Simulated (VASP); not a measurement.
# O (Fm-3m) in VASP: relaxation of cell and atoms with PBE

Aim: the relaxation of cell and atoms of O with PBE.

All numbers are computed with VASP 6.6.1; they aren't measurements. Logs are shortened: lines on timing, memory, paths and dates and some standing lists are left out, and cuts for length are marked.

## Step 1: The cell of the first run

Symmetry: Fm-3m, No. 225, cubic system. Conventional cell: a = 3.544 Å, b = 3.544 Å, c = 3.544 Å, α = 90.00°, β = 90.00°, γ = 90.00°. O (site symmetry m-3m) has 12 O at 2.51 Å within 3.3 Å.

## Step 2: Relaxation of cell and atoms, PBE

INCAR reads:

```
SYSTEM = O
PREC     = Accurate       ! precision mode
ENCUT    = 600            ! plane-wave cutoff, eV
EDIFF    = 1E-7           ! SCF threshold, eV
ISMEAR   = -1             ! smearing method
SIGMA    = 0.03           ! smearing width, eV
LREAL    = .FALSE.        ! projectors in reciprocal space
LASPH    = .TRUE.         ! aspherical terms in the spheres
NELM     = 120            ! most SCF steps
ALGO     = Normal         ! electronic algorithm
ISIF     = 3              ! what is computed and relaxed
LWAVE    = .FALSE.        ! write WAVECAR
LCHARG   = .FALSE.        ! write CHGCAR
GGA      = PE             ! functional
IBRION   = 2              ! ionic algorithm
NSW      = 100            ! ionic steps
EDIFFG   = -0.005         ! ionic threshold
GGA_COMPAT= .FALSE.      
NELMIN   = 4
```

KPOINTS reads:

```
Automatic mesh
0
G
  16 16 16
  0 0 0
```

POSCAR reads:

```
O
1.0
    0.0000000000      1.7717639764      1.7717639764
    1.7717639764      0.0000000000      1.7717639764
    1.7717639764      1.7717639764      0.0000000000
O
1
Direct
    0.0000000000      0.0000000000      0.0000000000
```

Potentials or basis: VASP PAW PBE potentials, release 64 (O).

Launch:

```
$ cat potpaw_PBE.64/O/POTCAR > POTCAR
$ mpirun -np 1 vasp_std > vasp.out
```

OUTCAR:

```text
SYSTEM = O
   PREC = Accurate
   ENCUT = 600
   EDIFF = 1E-7
   ISMEAR = -1
   LREAL = .FALSE.
   LASPH = .TRUE.
   NELM = 120
   ISIF = 3
   GGA = PE
   IBRION = 2
   NSW = 100
   EDIFFG = -0.005
   NELMIN = 4

 ion  position               nearest neighbor table
   1  0.000  0.000  0.000-

  LATTYP: Found a face centered cubic cell.
 ALAT       =     3.5435279528

  Lattice vectors:

 A1 = (   0.0000000000,   1.7717639764,   1.7717639764)
 A2 = (   1.7717639764,   0.0000000000,   1.7717639764)
 A3 = (   1.7717639764,   1.7717639764,   0.0000000000)

Analysis of symmetry for initial positions (statically):
=====================================================================
 Subroutine PRICEL returns:
 Original cell was already a primitive cell.

 Routine SETGRP: Setting up the symmetry group for a
 face centered cubic supercell.

 Subroutine GETGRP returns: Found 48 space group operations
 (whereof 48 operations were pure point group operations)
 out of a pool of 48 trial point group operations.

The static configuration has the point symmetry O_h .

Analysis of symmetry for dynamics (positions and initial velocities):
=====================================================================
 Subroutine PRICEL returns:
 Original cell was already a primitive cell.

 Routine SETGRP: Setting up the symmetry group for a
 face centered cubic supercell.

 Subroutine GETGRP returns: Found 48 space group operations
 (whereof 48 operations were pure point group operations)
 out of a pool of 48 trial point group operations.

The dynamic configuration has the point symmetry O_h .

 Subroutine INISYM returns: Found 48 space group operations
 (whereof 48 operations are pure point group operations),
 and found     1 'primitive' translations

----------------------------------------------------------------------------------------

                                     Primitive cell

  volume of cell :      11.1237

  direct lattice vectors                    reciprocal lattice vectors
     0.000000000  1.771763976  1.771763976    -0.282204631  0.282204631  0.282204631
     1.771763976  0.000000000  1.771763976     0.282204631 -0.282204631  0.282204631
     1.771763976  1.771763976  0.000000000     0.282204631  0.282204631 -0.282204631

  length of vectors
     2.505652645  2.505652645  2.505652645     0.488792760  0.488792760  0.488792760

  position of ions in fractional coordinates (direct lattice)
     0.000000000  0.000000000  0.000000000

  ion indices of the primitive-cell ions
   primitive index   ion index
[... 71 lines left out ...]
   ENCUT  =  600.0 eV  44.10 Ry    6.64 a.u.   5.00  5.00  5.00*2*pi/ulx,y,z
   NELM   =    120;   NELMIN=  4; NELMDL= -5     # of ELM steps
   EDIFF  = 0.1E-06   stopping-criterion for ELM
   LREAL  =      F    real-space projection
   EDIFFG = -.5E-02   stopping-criterion for IOM
   NSW    =    100    number of steps for IOM
   IBRION =      2    ionic relax: 0-MD 1-quasi-New 2-CG
   NFREE  =      1    steps in history (QN), initial steepest desc. (CG)
   ISIF   =      3    stress and relaxation
   ISYM   =      2    0-nonsym 1-usesym 2-fastsym
   POTIM  = 0.5000    time-step for ionic-motion
   TEBEG  =    0.0;   TEEND  =   0.0 temperature during run
   PSTRESS=    0.0 pullay stress
   NELECT =       6.0000    total number of electrons
   NUPDOWN=      -1.0000    fix difference up-down
   EMIN   =  10.00;   EMAX   =-10.00  energy-range for DOS
   EFERMI =   0.00;   METHOD = LEGACY
   ISMEAR =    -1;   SIGMA  =   0.03  broadening in eV -4-tet -1-fermi 0-gaus
   EFERMI_NEDOS =   21; number of points for ismear=-14 and -15
   IALGO  =     38    algorithm
   IMIX   =      4    mixing-type and parameters
     AMIX     =   0.40;   BMIX     =  1.00
     AMIX_MAG =   1.60;   BMIX_MAG =  1.00
  volume/ion in A,a.u.               =      11.12        75.07
  Fermi-wavevector in a.u.,A,eV,Ry     =   1.332629  2.518304 24.162601  1.775901
  Thomas-Fermi vector in A             =   2.461550
   LORBIT       =      0    0 simple, 1 ext, 2 COOP (PROOUT), +10 PAW based schemes
   GGA     = PE    functional components
   LHFCALC =     F    Hartree Fock is set to
   AEXX    =    0.0000 exact exchange contribution
   IVDW    =     0    specifies the selected vdW correction
   LEPSILON=     F    determine dielectric tensor
   LRPA    =     F    only Hartree local field effects (RPA)
 conjugate gradient relaxation of ions
 non-spin polarized calculation
  energy-cutoff  :      600.00
  volume of cell :       11.12
 maximum number of plane-waves:       388
   NGX =  9   NGY =  9   NGZ =  9

--------------------------------------- Ionic step        1  -------------------------------------------

 number of electron       6.0000003 magnetization

 Free energy of the ion-electron system (eV)
  ---------------------------------------------------
  ext. energy  EPLUGINS =         0.00000000
  ---------------------------------------------------
  free energy    TOTEN  =        -2.00732948 eV

  energy without entropy =       -2.00119278  energy(sigma->0) =       -2.00426113

 E-fermi :  -1.5501     XC(G=0): -10.2648

 val. band max:       -1.5540703301   @ k =  -0.3125   0.3125   0.1250
 cond. band min:      -1.5463507604   @ k =   0.1875   0.1250   0.0625
 fundamental gap:      0.0077195697
 Fermi energy:        -1.5500850541

 k-point     1 :       0.0000    0.0000    0.0000
  band No.  band energies     occupation
      1     -19.8407      2.00000
      2      -0.4327      0.00000
      3      -0.4327      0.00000
      4      -0.4327      0.00000
      5      12.0823      0.00000
      6      29.1431      0.00000
      7      29.1431      0.00000
[... 328 lines left out ...]
  FREE ENERGIE OF THE ION-ELECTRON SYSTEM (eV)
  ---------------------------------------------------
  free  energy   TOTEN  =        -2.2998791350 eV

  energy  without entropy=       -2.2967482116  energy(sigma->0) =       -2.29831367

[... ionic steps 4 to 14 ...]

--------------------------------------- Ionic step       15  -------------------------------------------

 number of electron       5.9999999 magnetization

------------------------ aborting loop because EDIFF is reached ----------------------------------------
[... 65 lines left out ...]
--------------------------------------- Ionic step       17  -------------------------------------------

 number of electron       5.9999999 magnetization

 Free energy of the ion-electron system (eV)
  ---------------------------------------------------
  ext. energy  EPLUGINS =         0.00000000
  ---------------------------------------------------
  free energy    TOTEN  =        -2.30053606 eV

  energy without entropy =       -2.29745757  energy(sigma->0) =       -2.29899682

 E-fermi :   1.9480     XC(G=0): -12.0981

 val. band max:        1.9457862865   @ k =  -0.3750   0.1250   0.0000
 cond. band min:       1.9499853141   @ k =   0.3125   0.3125   0.0000
 fundamental gap:      0.0041990276
 Fermi energy:         1.9480152057

 k-point     1 :       0.0000    0.0000    0.0000
  band No.  band energies     occupation
      1     -19.1641      2.00000
      2       3.8018      0.00000
      3       3.8018      0.00000
      4       3.8018      0.00000
      5      20.2529      0.00000
      6      36.5637      0.00000
      7      36.5637      0.00000
[... 258 lines left out ...]
  FREE ENERGIE OF THE ION-ELECTRON SYSTEM (eV)
  ---------------------------------------------------
  free  energy   TOTEN  =        -2.3005360619 eV

  energy  without entropy=       -2.2974575738  energy(sigma->0) =       -2.29899682

 reached required accuracy - stopping structural energy minimisation
```

CONTCAR:

```text
O
   1.00000000000000
    -0.0000000000000001    1.5846421030577800    1.5846421030577802
     1.5846421030577800    0.0000000000000001    1.5846421030577802
     1.5846421030577800    1.5846421030577800   -0.0000000000000001
  O
     1
Direct
     0.0000000000000000    0.0000000000000000    0.0000000000000000

  0.00000000E+00  0.00000000E+00  0.00000000E+00
```

Run time: 72 s. Hardware: 1 thread of Intel Xeon 8481C, shared host; peak memory 0.13 GiB.

Results:

```
Free energy                           : -2.3005 eV
Relaxed volume                        : 7.96 Å³/atom
Relaxed cell                          : a = 2.241 Å, b = 2.241 Å, c = 2.241 Å, α = 60.00°, β = 60.00°, γ = 60.00°
Space group after relaxing (to 0.1 Å) : Fm-3m (No. 225)
Energy gained by relaxing             : 293.2 meV/atom
Ionic steps                           : 17
Pressure after relaxing               : 0.0 GPa
Band gap on the k mesh                : zero (bands 3 and 4 overlap by 3.36 eV)
```

The path:
| step | energy change (eV) | largest force (eV/Å) | pressure (GPa) | volume (Å³) |
| --- | --- | --- | --- | --- |
| 1 | 0.0000 | 0.0000 | -21.03 | 11.12 |
| 2 | -0.2499 | 0.0000 | -12.70 | 8.94 |
| 3 | -0.2925 | 0.0000 | -1.90 | 8.07 |
| 4 | -0.2932 | 0.0000 | 0.39 | 7.94 |
| 5 | -0.2931 | 0.0000 | -0.64 | 7.99 |
| 6 | -0.2931 | 0.0000 | -0.62 | 7.99 |
| 7 | -0.2931 | 0.0000 | -0.58 | 7.99 |
| 8 | -0.2931 | 0.0000 | -0.58 | 7.99 |
| 9 | -0.2931 | 0.0000 | -0.57 | 7.99 |
| 10 | -0.2931 | 0.0000 | -0.57 | 7.99 |
| 11 | -0.2932 | 0.0000 | -0.56 | 7.99 |
| 12 | -0.2932 | 0.0000 | -0.55 | 7.99 |
| 13 | -0.2932 | 0.0000 | -0.52 | 7.99 |
| 14 | -0.2932 | 0.0000 | -0.46 | 7.98 |
| 15 | -0.2932 | 0.0000 | -0.35 | 7.98 |
| 16 | -0.2932 | 0.0000 | -0.11 | 7.96 |
| 17 | -0.2932 | 0.0000 | 0.00 | 7.96 |

Final structure:
```
CELL_PARAMETERS angstrom
0.00000 1.58464 1.58464
1.58464 0.00000 1.58464
1.58464 1.58464 0.00000
ATOMIC_POSITIONS crystal
O 0.00000 0.00000 0.00000
```

Caveat: the volume moved by over 15 % at a fixed basis, so the end points are rough.
